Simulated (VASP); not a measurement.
# ZnSn2N (P4/mmm) in VASP: single point with PBE

Aim: the single point of ZnSn2N with PBE.

All numbers are computed with VASP 6.6.1; they aren't measurements. Logs are shortened: lines on timing, memory, paths and dates and some standing lists are left out, and cuts for length are marked.

## Step 1: The cell of the first run

It takes space group P4/mmm (No. 123, tetragonal). Conventional cell: a = 3.739 Å, b = 3.739 Å, c = 5.254 Å, α = 90.00°, β = 90.00°, γ = 90.00°. Within 3.5 Å of Zn (site symmetry 4/mmm) lie 6 Sn at 2.63 to 2.64 Å. Within 3.5 Å of Sn (site symmetry 4/mmm) lie 2 Zn at 2.63 Å and 4 N at 2.64 Å. Sn (site symmetry 4/mmm) has 2 N at 2.63 Å and 4 Zn at 2.64 Å within 3.5 Å. Within 3.5 Å of N (site symmetry 4/mmm) lie 6 Sn at 2.63 to 2.64 Å.

The cell was generated, and may not be a known phase.

## Step 2: Single point, PBE

The input, INCAR:

```
PREC = Accurate ; ENCUT = 600
EDIFF = 1E-6 ; ISMEAR = 0
SIGMA = 0.2 ; LREAL = F
LASPH = T ; NELM = 120
ALGO = Normal ; ISIF = 2
LWAVE = F ; LCHARG = F
GGA = PE ; NBANDS = 30
GGA_COMPAT = F
```

The input, KPOINTS:

```
regular mesh
0
Gamma
  5 5 4
```

The input, POSCAR:

```
ZnSn2N
1.0
    3.7393143306      0.0000000000      0.0000000000
    0.0000000000      3.7393143306      0.0000000000
    0.0000000000      0.0000000000      5.2542219838
Zn Sn N
1 2 1
Direct
    0.0000000000      0.0000000000      0.0000000000
    0.0000000000      0.0000000000      0.5000000000
    0.5000000000      0.5000000000      0.0000000000
    0.5000000000      0.5000000000      0.5000000000
```

Potentials or basis: VASP PAW PBE potentials, release 64 (Zn, Sn_d, N).

Started as:

```sh
> cat potpaw_PBE.64/Zn/POTCAR potpaw_PBE.64/Sn_d/POTCAR potpaw_PBE.64/N/POTCAR > POTCAR
> mpirun -np 1 vasp_std > vasp.out
```

OUTCAR:

```text
PREC = Accurate
   ENCUT = 600
   EDIFF = 1E-6
   ISMEAR = 0
   LREAL = F
   LASPH = T
   NELM = 120
   ISIF = 2
   GGA = PE

 ion  position               nearest neighbor table
   1  0.000  0.000  0.000-   2 2.63   2 2.63   3 2.64   3 2.64   3 2.64   3 2.64
   2  0.000  0.000  0.500-   1 2.63   1 2.63   4 2.64   4 2.64   4 2.64   4 2.64   3 3.73   3 3.73
                             3 3.73   3 3.73   3 3.73   3 3.73   3 3.73   3 3.73
   3  0.500  0.500  0.000-   4 2.63   4 2.63   1 2.64   1 2.64   1 2.64   1 2.64   2 3.73   2 3.73
                             2 3.73   2 3.73   2 3.73   2 3.73   2 3.73   2 3.73
   4  0.500  0.500  0.500-   3 2.63   3 2.63   2 2.64   2 2.64   2 2.64   2 2.64

  LATTYP: Found a simple tetragonal cell.
 ALAT       =     3.7393143306
 C/A-ratio  =     1.4051297963

  Lattice vectors:

 A1 = (   3.7393143306,   0.0000000000,   0.0000000000)
 A2 = (   0.0000000000,   3.7393143306,   0.0000000000)
 A3 = (   0.0000000000,   0.0000000000,   5.2542219838)

Analysis of symmetry for initial positions (statically):
=====================================================================
 Subroutine PRICEL returns:
 Original cell was already a primitive cell.

 Routine SETGRP: Setting up the symmetry group for a
 simple tetragonal supercell.

 Subroutine GETGRP returns: Found 16 space group operations
 (whereof 16 operations were pure point group operations)
 out of a pool of 16 trial point group operations.

The static configuration has the point symmetry D_4h.

Analysis of symmetry for dynamics (positions and initial velocities):
=====================================================================
 Subroutine PRICEL returns:
 Original cell was already a primitive cell.

 Routine SETGRP: Setting up the symmetry group for a
 simple tetragonal supercell.

 Subroutine GETGRP returns: Found 16 space group operations
 (whereof 16 operations were pure point group operations)
 out of a pool of 16 trial point group operations.

The dynamic configuration has the point symmetry D_4h.

 Subroutine INISYM returns: Found 16 space group operations
 (whereof 16 operations are pure point group operations),
 and found     1 'primitive' translations

----------------------------------------------------------------------------------------

                                     Primitive cell

  volume of cell :      73.4670

  direct lattice vectors                    reciprocal lattice vectors
     3.739314331  0.000000000  0.000000000     0.267428708  0.000000000  0.000000000
     0.000000000  3.739314331  0.000000000     0.000000000  0.267428708  0.000000000
     0.000000000  0.000000000  5.254221984     0.000000000  0.000000000  0.190323135

  length of vectors
     3.739314331  3.739314331  5.254221984     0.267428708  0.267428708  0.190323135

  position of ions in fractional coordinates (direct lattice)
     0.000000000  0.000000000  0.000000000
     0.000000000  0.000000000  0.500000000
     0.500000000  0.500000000  0.000000000
     0.500000000  0.500000000  0.500000000

  ion indices of the primitive-cell ions
   primitive index   ion index
                 1           1
                 2           2
                 3           3
                 4           4

----------------------------------------------------------------------------------------

 KPOINTS: regular mesh

Automatic generation of k-mesh.
 Grid dimensions read from file:
 generate k-points for:    5    5    4

 Generating k-lattice:

  Cartesian coordinates                     Fractional coordinates (reciprocal lattice)
     0.053485742  0.000000000  0.000000000     0.200000000  0.000000000  0.000000000
     0.000000000  0.053485742  0.000000000     0.000000000  0.200000000  0.000000000
     0.000000000  0.000000000  0.047580784     0.000000000  0.000000000  0.250000000

  Length of vectors
     0.053485742  0.053485742  0.047580784

  Shift w.r.t. Gamma in fractional coordinates (k-lattice)
     0.000000000  0.000000000  0.000000000

 Subroutine IBZKPT returns following result:
 ===========================================

 Found     18 irreducible k-points:

 Following reciprocal coordinates:
            Coordinates               Weight
  0.000000  0.000000  0.000000      1.000000
  0.200000  0.000000  0.000000      4.000000
  0.400000  0.000000  0.000000      4.000000
  0.200000  0.200000  0.000000      4.000000
  0.400000  0.200000  0.000000      8.000000
  0.400000  0.400000  0.000000      4.000000
[... 10 lines left out ...]
  0.400000  0.200000  0.500000      8.000000
  0.400000  0.400000  0.500000      4.000000
   k-points           NKPTS =     18   k-points in BZ     NKDIM =     18   number of bands    NBANDS=     30
   number of dos      NEDOS =    301   number of ions     NIONS =      4
   total plane-waves  NPLWV =  37800
   dimension x,y,z NGX =    30 NGY =   30 NGZ =   42
   dimension x,y,z NGXF=    60 NGYF=   60 NGZF=   84
   ions per type =               1   2   1
   NGX,Y,Z   is equivalent  to a cutoff of  13.34, 13.34, 13.29 a.u.
   NGXF,Y,Z  is equivalent  to a cutoff of  26.68, 26.68, 26.58 a.u.
 SYSTEM =  unknown system
   PREC   = accura    normal or accurate (medium, high low for compatibility)
   ISTART =      0    job   : 0-new  1-cont  2-samecut
   ICHARG =      2    charge: 1-file 2-atom 10-const
   ISPIN  =      1    spin polarized calculation?
   LNONCOLLINEAR =      F non collinear calculations
   LSORBIT =      F    spin-orbit coupling
   LASPH  =      T    aspherical Exc in radial PAW
   ENCUT  =  600.0 eV  44.10 Ry    6.64 a.u.   7.47  7.47 10.49*2*pi/ulx,y,z
   NELM   =    120;   NELMIN=  2; NELMDL= -5     # of ELM steps
   EDIFF  = 0.1E-05   stopping-criterion for ELM
   LREAL  =      F    real-space projection
   EDIFFG = 0.1E-04   stopping-criterion for IOM
   NSW    =      0    number of steps for IOM
   IBRION =     -1    ionic relax: 0-MD 1-quasi-New 2-CG
   NFREE  =      0    steps in history (QN), initial steepest desc. (CG)
   ISIF   =      2    stress and relaxation
   ISYM   =      2    0-nonsym 1-usesym 2-fastsym
   POTIM  = 0.5000    time-step for ionic-motion
   TEBEG  =    0.0;   TEEND  =   0.0 temperature during run
   PSTRESS=    0.0 pullay stress
   NELECT =      45.0000    total number of electrons
   NUPDOWN=      -1.0000    fix difference up-down
   EMIN   =  10.00;   EMAX   =-10.00  energy-range for DOS
   EFERMI =   0.00;   METHOD = LEGACY
   ISMEAR =     0;   SIGMA  =   0.20  broadening in eV -4-tet -1-fermi 0-gaus
   EFERMI_NEDOS =   21; number of points for ismear=-14 and -15
   IALGO  =     38    algorithm
   IMIX   =      4    mixing-type and parameters
     AMIX     =   0.40;   BMIX     =  1.00
     AMIX_MAG =   1.60;   BMIX_MAG =  1.00
  volume/ion in A,a.u.               =      18.37       123.94
  Fermi-wavevector in a.u.,A,eV,Ry     =   1.390320  2.627325 26.299935  1.932991
  Thomas-Fermi vector in A             =   2.514267
   LORBIT       =      0    0 simple, 1 ext, 2 COOP (PROOUT), +10 PAW based schemes
   GGA     = PE    functional components
   LHFCALC =     F    Hartree Fock is set to
   AEXX    =    0.0000 exact exchange contribution
   IVDW    =     0    specifies the selected vdW correction
   LEPSILON=     F    determine dielectric tensor
   LRPA    =     F    only Hartree local field effects (RPA)
 non-spin polarized calculation
 Gauss-broadening in eV      SIGMA  =   0.20
  energy-cutoff  :      600.00
  volume of cell :       73.47
 maximum number of plane-waves:      2484
 NGX is ok and might be reduce to    30
   NGX = 15   NGY = 15   NGZ = 21

 number of electron      45.0000024 magnetization

 Free energy of the ion-electron system (eV)
  ---------------------------------------------------
  ext. energy  EPLUGINS =         0.00000000
  ---------------------------------------------------
  free energy    TOTEN  =       -14.75410136 eV

  energy without entropy =      -14.70788267  energy(sigma->0) =      -14.73099201

 E-fermi :   6.7199     XC(G=0): -10.9417

 val. band max:        6.6917296594   @ k =   0.2000   0.0000   0.0000
 cond. band min:       6.7487973436   @ k =   0.2000   0.2000   0.2500
 fundamental gap:      0.0570676842
 Fermi energy:         6.7198714672

 k-point     1 :       0.0000    0.0000    0.0000
  band No.  band energies     occupation
      1     -14.6259      2.00000
      2     -14.6145      2.00000
      3     -14.6058      2.00000
      4     -14.5545      2.00000
      5     -14.5545      2.00000
      6     -14.4602      2.00000
[... 22 lines left out ...]
     29      13.6874      0.00000
     30      16.0769      0.00000

 k-point     2 :       0.2000    0.0000    0.0000
  band No.  band energies     occupation
      1     -14.6279      2.00000
      2     -14.6052      2.00000
      3     -14.5860      2.00000
      4     -14.5580      2.00000
      5     -14.5509      2.00000
      6     -14.4584      2.00000
[... 22 lines left out ...]
     29      14.1196      0.00000
     30      15.3351      0.00000

 k-point     3 :       0.4000    0.0000    0.0000
  band No.  band energies     occupation
      1     -14.6313      2.00000
      2     -14.5970      2.00000
      3     -14.5635      2.00000
      4     -14.5463      2.00000
      5     -14.5446      2.00000
      6     -14.4581      2.00000
[... 22 lines left out ...]
     29      14.4283      0.00000
     30      14.6903      0.00000

 k-point     4 :       0.2000    0.2000    0.0000
  band No.  band energies     occupation
      1     -14.6355      2.00000
      2     -14.5853      2.00000
      3     -14.5800      2.00000
      4     -14.5627      2.00000
      5     -14.5517      2.00000
      6     -14.4496      2.00000
[... 418 lines left out ...]
     29      14.6764      0.00000
     30      15.1555      0.00000

 k-point    17 :       0.4000    0.2000    0.5000
  band No.  band energies     occupation
      1     -14.6464      2.00000
      2     -14.5726      2.00000
      3     -14.5660      2.00000
      4     -14.5550      2.00000
      5     -14.5417      2.00000
      6     -14.4351      2.00000
[... 22 lines left out ...]
     29      13.7997      0.00000
     30      15.9715      0.00000

 k-point    18 :       0.4000    0.4000    0.5000
  band No.  band energies     occupation
      1     -14.6644      2.00000
      2     -14.5638      2.00000
      3     -14.5623      2.00000
      4     -14.5520      2.00000
      5     -14.5255      2.00000
      6     -14.4387      2.00000
[... 22 lines left out ...]
     29      13.9451      0.00000
     30      16.6885      0.00000

------------------------ aborting loop because EDIFF is reached ----------------------------------------

  FORCE on cell =-STRESS in cart. coord.  units (eV):
  Direction    XX          YY          ZZ          XY          YZ          ZX
  --------------------------------------------------------------------------------------
  -------------------------------------------------------------------------------------
  Total        0.2023071      0.2023071     -0.3198337      0.0000000      0.0000000     -0.0000000
  in kB        4.4119376      4.4119376     -6.9749724      0.0000000      0.0000000     -0.0000000
  external PRESSURE =       0.6163009 kB  Pullay stress =       0.0000000 kB

 VOLUME and BASIS-vectors are now :
 -----------------------------------------------------------------------------
  energy-cutoff  :      600.00
  volume of cell :       73.47
      direct lattice vectors                 reciprocal lattice vectors
     3.739314331  0.000000000  0.000000000     0.267428708  0.000000000  0.000000000
     0.000000000  3.739314331  0.000000000     0.000000000  0.267428708  0.000000000
     0.000000000  0.000000000  5.254221984     0.000000000  0.000000000  0.190323135

 POSITION                                       TOTAL-FORCE (eV/Angst)
 -----------------------------------------------------------------------------------
      0.00000      0.00000      0.00000         0.000000      0.000000      0.000000
      0.00000      0.00000      2.62711         0.000000      0.000000      0.000000
      1.86966      1.86966      0.00000         0.000000      0.000000      0.000000
      1.86966      1.86966      2.62711         0.000000      0.000000      0.000000
 -----------------------------------------------------------------------------------
    total drift:                                0.000000      0.000000      0.000000

  FREE ENERGIE OF THE ION-ELECTRON SYSTEM (eV)
  ---------------------------------------------------
  free  energy   TOTEN  =       -14.7541013601 eV

  energy  without entropy=      -14.7078826665  energy(sigma->0) =      -14.73099201
```

Wall time 53 s (1 thread of Intel Xeon 8481C, shared host); peak memory 0.21 GiB.

What came out:

```
Free energy            : -14.7541 eV
Pressure               : 0.1 GPa
Band gap on the k mesh : zero (an odd number of electrons rules out a gap without spin polarisation)
```

Caveat: spin-orbit coupling is left out, which moves the levels of the heavy elements.

The gap in the log of VASP goes by the Fermi energy; the results here count the filled bands.